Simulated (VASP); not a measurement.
Runs of VASP 6.6.1 on ThTe2. The structure is that of space group Fm-3m (No. 225), or close to it. The cells are those of the table. 

```csv
cell,k mesh,smearing,gap on the mesh (eV),pressure (GPa)
"a = 5.343 Å, angles 60.0°, 3 atoms",4 × 4 × 4,gaussian 0.05 eV,0.83,-0.3
"a = 5.343 Å, angles 60.0°, 3 atoms",6 × 6 × 6,gaussian 0.05 eV,0.83,-0.3
"a = 5.336 Å, angles 60.0°, 3 atoms",6 × 6 × 6,gaussian 0.05 eV,0.83,0.0
"a = 5.336 Å, angles 60.0°, 3 atoms",6 × 6 × 6,tetrahedron,0.83,0.0
"a = 5.722 Å, angles 60.0°, 3 atoms",4 × 4 × 4,gaussian 0.05 eV,(a),-7.6
"a = 5.625 Å, angles 60.0°, 3 atoms",4 × 4 × 4,gaussian 0.05 eV,0.97,-6.4
"a = 5.264 Å, angles 60.0°, 3 atoms",6 × 6 × 6,gaussian 0.05 eV,0.79,(b)
```

Alike in all rows: task single point; level PBE; potentials or basis VASP PAW PBE potentials, release 64 (Th, Te); no spin polarisation; cutoff (eV) 500.

Problem. Fill in the values left out.

Solution. (a) 1.01; (b) 2.5.

Caveats: spin-orbit coupling is left out, which moves the levels of the heavy elements; the cell stands under tension (at least some runs); an empty level that is flat over the whole mesh can mark a ghost state of the potentials, or a narrow d or f band (at least some runs).

A k mesh can miss the band edges, and the runs leave out spin-orbit coupling on Te, Th.

Cost: 7 timed runs behind this (PBE single point; inputs of 3 atoms) took 15 to 24 s of wall time each (median 22 s), on one MPI rank of Intel Xeon 6975P-C (Granite Rapids). Launch command: `mpirun -np 1 vasp_std > vasp.out`. The machines were shared with other jobs, which can slow a run.
